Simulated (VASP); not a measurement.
# Ta2F (R-3m) in VASP: single point with PBE

Aim: the single point of Ta2F with PBE.

Everything below comes from runs of VASP 6.6.1. Logs are shortened: lines on timing, memory, paths and dates and some standing lists are left out, and cuts for length are marked.

## (1) The cell of the first run

The structure is trigonal, space group R-3m (No. 166). The conventional cell has a = 3.131 Å, b = 3.131 Å, c = 17.305 Å, α = 90.00°, β = 90.00°, γ = 120.00°. Ta (site symmetry 3m) has 3 F at 2.63 Å and 9 Ta at 2.66 to 3.13 Å within 3.5 Å. Within 3.5 Å of F (site symmetry -3m) lie 6 Ta at 2.63 Å and 6 F at 3.13 Å.

## (2) Single point, PBE

Contents of INCAR:

```
ALGO = Normal ; EDIFF = 1E-6
ENCUT = 600 ; GGA = PE
GGA_COMPAT = F ; ISIF = 2
ISMEAR = 0 ; LASPH = T
LCHARG = T ; LELF = T
LREAL = F ; LVHAR = T
LWAVE = F ; NBANDS = 22
NELM = 120 ; PREC = Accurate
SIGMA = 0.2
```

Contents of KPOINTS:

```
k-points
0
Gamma
  7 7 7
```

Contents of POSCAR:

```
Ta2F
1.0
    1.5652580850      0.9037021786      5.7682603116
   -1.5652580850      0.9037021786      5.7682603116
    0.0000000000     -1.8074043516      5.7682603125
Ta F
2 1
Direct
    0.2230721361      0.2230721361      0.2230721361
    0.7769278639      0.7769278639      0.7769278639
    0.0000000000      0.0000000000      0.0000000000
```

Potentials or basis: VASP PAW PBE potentials, release 64 (Ta_pv, F).

On the command line:

```sh
cat potpaw_PBE.64/Ta_pv/POTCAR potpaw_PBE.64/F/POTCAR > POTCAR
mpirun -np 1 vasp_std > vasp.out
```

OUTCAR:

```text
EDIFF = 1E-6
   ENCUT = 600
   GGA = PE
   ISIF = 2
   ISMEAR = 0
   LASPH = T
   LREAL = F
   NELM = 120
   PREC = Accurate

 ion  position               nearest neighbor table
   1  0.223  0.223  0.223-   3 2.63   3 2.63   3 2.63   2 2.66   2 2.66   2 2.66
   2  0.777  0.777  0.777-   3 2.63   3 2.63   3 2.63   1 2.66   1 2.66   1 2.66
   3  0.000  0.000  0.000-   2 2.63   2 2.63   1 2.63   1 2.63   2 2.63   1 2.63

  LATTYP: Found a trigonal (rhomboedric) cell.
 ALAT       =     6.0447942498
 COS(alpha) =     0.8658968866

  Lattice vectors:

 A1 = (   1.5652580850,   0.9037021786,   5.7682603116)
 A2 = (  -1.5652580850,   0.9037021786,   5.7682603116)
 A3 = (   0.0000000000,  -1.8074043516,   5.7682603125)

Analysis of symmetry for initial positions (statically):
=====================================================================
 Subroutine PRICEL returns:
 Original cell was already a primitive cell.

 Routine SETGRP: Setting up the symmetry group for a
 trigonal (rhombohedral) supercell.

 Subroutine GETGRP returns: Found 12 space group operations
 (whereof 12 operations were pure point group operations)
 out of a pool of 12 trial point group operations.

The static configuration has the point symmetry D_3d.

Analysis of symmetry for dynamics (positions and initial velocities):
=====================================================================
 Subroutine PRICEL returns:
 Original cell was already a primitive cell.

 Routine SETGRP: Setting up the symmetry group for a
 trigonal (rhombohedral) supercell.

 Subroutine GETGRP returns: Found 12 space group operations
 (whereof 12 operations were pure point group operations)
 out of a pool of 12 trial point group operations.

The dynamic configuration has the point symmetry D_3d.

 Subroutine INISYM returns: Found 12 space group operations
 (whereof 12 operations are pure point group operations),
 and found     1 'primitive' translations

----------------------------------------------------------------------------------------

                                     Primitive cell

  volume of cell :      48.9562

  direct lattice vectors                    reciprocal lattice vectors
     1.565258085  0.903702179  5.768260312     0.319436140  0.184426541  0.057787498
    -1.565258085  0.903702179  5.768260312    -0.319436140  0.184426541  0.057787498
     0.000000000 -1.807404352  5.768260312     0.000000000 -0.368853082  0.057787498

  length of vectors
     6.044794250  6.044794250  6.044794250     0.373352369  0.373352369  0.373352369

  position of ions in fractional coordinates (direct lattice)
     0.223072136  0.223072136  0.223072136
     0.776927864  0.776927864  0.776927864
     0.000000000  0.000000000  0.000000000

  ion indices of the primitive-cell ions
   primitive index   ion index
                 1           1
                 2           2
                 3           3

----------------------------------------------------------------------------------------

 KPOINTS: k-points

Automatic generation of k-mesh.
 Grid dimensions read from file:
 generate k-points for:    7    7    7

 Generating k-lattice:

  Cartesian coordinates                     Fractional coordinates (reciprocal lattice)
     0.045633734  0.026346649  0.008255357     0.142857143 -0.000000000  0.000000000
    -0.045633734  0.026346649  0.008255357    -0.000000000  0.142857143  0.000000000
     0.000000000 -0.052693297  0.008255357    -0.000000000 -0.000000000  0.142857143

  Length of vectors
     0.053336053  0.053336053  0.053336053

  Shift w.r.t. Gamma in fractional coordinates (k-lattice)
     0.000000000  0.000000000  0.000000000

 Subroutine IBZKPT returns following result:
 ===========================================

 Found     44 irreducible k-points:

 Following reciprocal coordinates:
            Coordinates               Weight
  0.000000  0.000000  0.000000      1.000000
  0.142857  0.000000  0.000000      6.000000
  0.285714  0.000000 -0.000000      6.000000
  0.428571  0.000000  0.000000      6.000000
  0.142857  0.142857 -0.000000      6.000000
  0.285714  0.142857  0.000000     12.000000
[... 16 lines left out ...]
  0.285714  0.285714  0.142857      6.000000
  0.428571  0.285714  0.142857     12.000000
 [... further k-points ...]
   k-points           NKPTS =     44   k-points in BZ     NKDIM =     44   number of bands    NBANDS=     22
   number of dos      NEDOS =    301   number of ions     NIONS =      3
   total plane-waves  NPLWV = 110592
   dimension x,y,z NGX =    48 NGY =   48 NGZ =   48
   dimension x,y,z NGXF=    96 NGYF=   96 NGZF=   96
   ions per type =               2   1
   NGX,Y,Z   is equivalent  to a cutoff of  13.20, 13.20, 13.20 a.u.
   NGXF,Y,Z  is equivalent  to a cutoff of  26.40, 26.40, 26.40 a.u.
 SYSTEM =  unknown system
   PREC   = accura    normal or accurate (medium, high low for compatibility)
   ISTART =      0    job   : 0-new  1-cont  2-samecut
   ICHARG =      2    charge: 1-file 2-atom 10-const
   ISPIN  =      1    spin polarized calculation?
   LNONCOLLINEAR =      F non collinear calculations
   LSORBIT =      F    spin-orbit coupling
   LASPH  =      T    aspherical Exc in radial PAW
   ENCUT  =  600.0 eV  44.10 Ry    6.64 a.u.  12.07 12.07 12.07*2*pi/ulx,y,z
   NELM   =    120;   NELMIN=  2; NELMDL= -5     # of ELM steps
   EDIFF  = 0.1E-05   stopping-criterion for ELM
   LREAL  =      F    real-space projection
   EDIFFG = 0.1E-04   stopping-criterion for IOM
   NSW    =      0    number of steps for IOM
   IBRION =     -1    ionic relax: 0-MD 1-quasi-New 2-CG
   NFREE  =      0    steps in history (QN), initial steepest desc. (CG)
   ISIF   =      2    stress and relaxation
   ISYM   =      2    0-nonsym 1-usesym 2-fastsym
   POTIM  = 0.5000    time-step for ionic-motion
   TEBEG  =    0.0;   TEEND  =   0.0 temperature during run
   PSTRESS=    0.0 pullay stress
   NELECT =      29.0000    total number of electrons
   NUPDOWN=      -1.0000    fix difference up-down
   EMIN   =  10.00;   EMAX   =-10.00  energy-range for DOS
   EFERMI =   0.00;   METHOD = LEGACY
   ISMEAR =     0;   SIGMA  =   0.20  broadening in eV -4-tet -1-fermi 0-gaus
   EFERMI_NEDOS =   21; number of points for ismear=-14 and -15
   IALGO  =     38    algorithm
   IMIX   =      4    mixing-type and parameters
     AMIX     =   0.40;   BMIX     =  1.00
     AMIX_MAG =   1.60;   BMIX_MAG =  1.00
  volume/ion in A,a.u.               =      16.32       110.12
  Fermi-wavevector in a.u.,A,eV,Ry     =   1.374902  2.598188 25.719843  1.890355
  Thomas-Fermi vector in A             =   2.500286
   LORBIT       =      0    0 simple, 1 ext, 2 COOP (PROOUT), +10 PAW based schemes
   GGA     = PE    functional components
   LHFCALC =     F    Hartree Fock is set to
   AEXX    =    0.0000 exact exchange contribution
   IVDW    =     0    specifies the selected vdW correction
   LEPSILON=     F    determine dielectric tensor
   LRPA    =     F    only Hartree local field effects (RPA)
 non-spin polarized calculation
 Gauss-broadening in eV      SIGMA  =   0.20
  energy-cutoff  :      600.00
  volume of cell :       48.96
 maximum number of plane-waves:      1649
   NGX = 25   NGY = 25   NGZ = 25

 number of electron      28.9999998 magnetization

 Free energy of the ion-electron system (eV)
  ---------------------------------------------------
  ext. energy  EPLUGINS =         0.00000000
  ---------------------------------------------------
  free energy    TOTEN  =       -26.86122893 eV

  energy without entropy =      -26.80098050  energy(sigma->0) =      -26.83110472

 E-fermi :   5.1726     XC(G=0): -11.6121

 val. band max:        5.1552653218   @ k =  -0.2857   0.1429   0.1429
 cond. band min:       5.1959311794   @ k =   0.2857   0.0000  -0.0000
 fundamental gap:      0.0406658576
 Fermi energy:         5.1726272759

 k-point     1 :       0.0000    0.0000    0.0000
  band No.  band energies     occupation
      1     -29.8434      2.00000
      2     -29.0388      2.00000
      3     -29.0388      2.00000
      4     -28.7851      2.00000
      5     -28.7304      2.00000
      6     -28.7304      2.00000
[... 14 lines left out ...]
     21       9.4284      0.00000
     22      10.2278      0.00000

 k-point     2 :       0.1429    0.0000    0.0000
  band No.  band energies     occupation
      1     -29.8140      2.00000
      2     -29.2091      2.00000
      3     -29.0791      2.00000
      4     -28.8105      2.00000
      5     -28.7355      2.00000
      6     -28.7312      2.00000
[... 14 lines left out ...]
     21       9.9566      0.00000
     22      10.3530      0.00000

 k-point     3 :       0.2857    0.0000   -0.0000
  band No.  band energies     occupation
      1     -29.7660      2.00000
      2     -29.4901      2.00000
      3     -29.1631      2.00000
      4     -28.9383      2.00000
      5     -28.7525      2.00000
      6     -28.7348      2.00000
[... 14 lines left out ...]
     21      10.4824      0.00000
     22      10.7393      0.00000

 k-point     4 :       0.4286    0.0000    0.0000
  band No.  band energies     occupation
      1     -29.7546      2.00000
      2     -29.6920      2.00000
      3     -29.2260      2.00000
      4     -28.9492      2.00000
      5     -28.8148      2.00000
      6     -28.7698      2.00000
[... 14 lines left out ...]
     21      10.4488      0.00000
     22      11.3089      0.00000

 k-point     5 :       0.1429    0.1429   -0.0000
  band No.  band energies     occupation
      1     -29.8129      2.00000
      2     -29.2103      2.00000
      3     -29.0794      2.00000
      4     -28.8085      2.00000
      5     -28.7351      2.00000
      6     -28.7334      2.00000
[... 14 lines left out ...]
     21       9.7454      0.00000
     22      10.4186      0.00000

 k-point     6 :       0.2857    0.1429    0.0000
  band No.  band energies     occupation
      1     -29.7736      2.00000
      2     -29.3941      2.00000
      3     -29.1888      2.00000
      4     -28.8677      2.00000
      5     -28.7721      2.00000
      6     -28.7218      2.00000
[... 14 lines left out ...]
     21       9.8712      0.00000
     22      10.7763      0.00000

 k-point     7 :       0.4286    0.1429    0.0000
  band No.  band energies     occupation
      1     -29.7452      2.00000
      2     -29.5937      2.00000
      3     -29.3022      2.00000
      4     -28.9155      2.00000
      5     -28.8171      2.00000
      6     -28.7564      2.00000
[... 324 lines left out ...]
      6     -28.7697      2.00000
[... 14 lines left out ...]
     21      10.4566      0.00000
     22      11.3126      0.00000

 k-point    21 :      -0.2857    0.1429    0.1429
  band No.  band energies     occupation
      1     -29.7563      2.00000
      2     -29.6935      2.00000
      3     -29.2264      2.00000
      4     -28.9482      2.00000
      5     -28.8120      2.00000
      6     -28.7694      2.00000
[... 14 lines left out ...]
     21      10.4386      0.00000
     22      10.9140      0.00000

 k-point    22 :      -0.1429    0.1429    0.1429
  band No.  band energies     occupation
      1     -29.7671      2.00000
      2     -29.4917      2.00000
      3     -29.1636      2.00000
      4     -28.9360      2.00000
      5     -28.7519      2.00000
      6     -28.7339      2.00000
[... 14 lines left out ...]
     21      10.2837      0.00000
     22      10.5498      0.00000

 k-point    23 :       0.2857    0.2857    0.1429
  band No.  band energies     occupation
      1     -29.8058      2.00000
      2     -29.2143      2.00000
      3     -29.0795      2.00000
      4     -28.8066      2.00000
      5     -28.7403      2.00000
      6     -28.7350      2.00000
[... 14 lines left out ...]
     21       9.6309      0.00000
     22      10.3320      0.00000

 k-point    24 :       0.4286    0.2857    0.1429
  band No.  band energies     occupation
      1     -29.7692      2.00000
      2     -29.3998      2.00000
      3     -29.1882      2.00000
      4     -28.8635      2.00000
      5     -28.7724      2.00000
      6     -28.7254      2.00000
[... 14 lines left out ...]
     21       9.8161      0.00000
     22      10.6013      0.00000

 [... further k-points ...]
[... 5 lines left out ...]
  --------------------------------------------------------------------------------------
  -------------------------------------------------------------------------------------
  Total        0.0298626      0.0298626      0.0284034     -0.0000000     -0.0000000      0.0000000
  in kB        0.9773072      0.9773072      0.9295524     -0.0000000     -0.0000000      0.0000000
  external PRESSURE =       0.9613890 kB  Pullay stress =       0.0000000 kB

 VOLUME and BASIS-vectors are now :
 -----------------------------------------------------------------------------
  energy-cutoff  :      600.00
  volume of cell :       48.96
      direct lattice vectors                 reciprocal lattice vectors
     1.565258085  0.903702179  5.768260312     0.319436140  0.184426541  0.057787498
    -1.565258085  0.903702179  5.768260312    -0.319436140  0.184426541  0.057787498
     0.000000000 -1.807404352  5.768260312     0.000000000 -0.368853082  0.057787498

 POSITION                                       TOTAL-FORCE (eV/Angst)
 -----------------------------------------------------------------------------------
      0.00000      0.00000      3.86021         0.000000      0.000000      0.013062
      0.00000      0.00000     13.44457         0.000000     -0.000000     -0.013062
      0.00000      0.00000      0.00000         0.000000     -0.000000     -0.000000
 -----------------------------------------------------------------------------------
    total drift:                                0.000000     -0.000000      0.000000

  FREE ENERGIE OF THE ION-ELECTRON SYSTEM (eV)
  ---------------------------------------------------
  free  energy   TOTEN  =       -26.8612289287 eV

  energy  without entropy=      -26.8009805022  energy(sigma->0) =      -26.83110472
```

Wall time 3.5 min (1 thread of Intel Xeon (Emerald Rapids), shared host); peak memory 0.33 GiB.

What came out:

```
Free energy            : -26.8612 eV
Pressure               : 0.1 GPa
Largest force          : 0.013 eV/Å
Band gap on the k mesh : zero (an odd number of electrons rules out a gap without spin polarisation)
```

Forces in eV/Å, atoms in the order of the input:
```
Ta   0.000  0.000  0.013
Ta   0.000  0.000 -0.013
F    0.000  0.000  0.000
```

Levels at points of the mesh, in eV from the Fermi level:
```
           k point  band 13  band 14  band 15  band 16  band 17  band 18
(0.00, 0.00, 0.00)    -0.35    -0.35    -0.18    -0.18     0.85     2.97
```

Caveat: spin-orbit coupling is left out, which moves the levels of the heavy elements.

The gap in the log of VASP goes by the Fermi energy; the results here count the filled bands.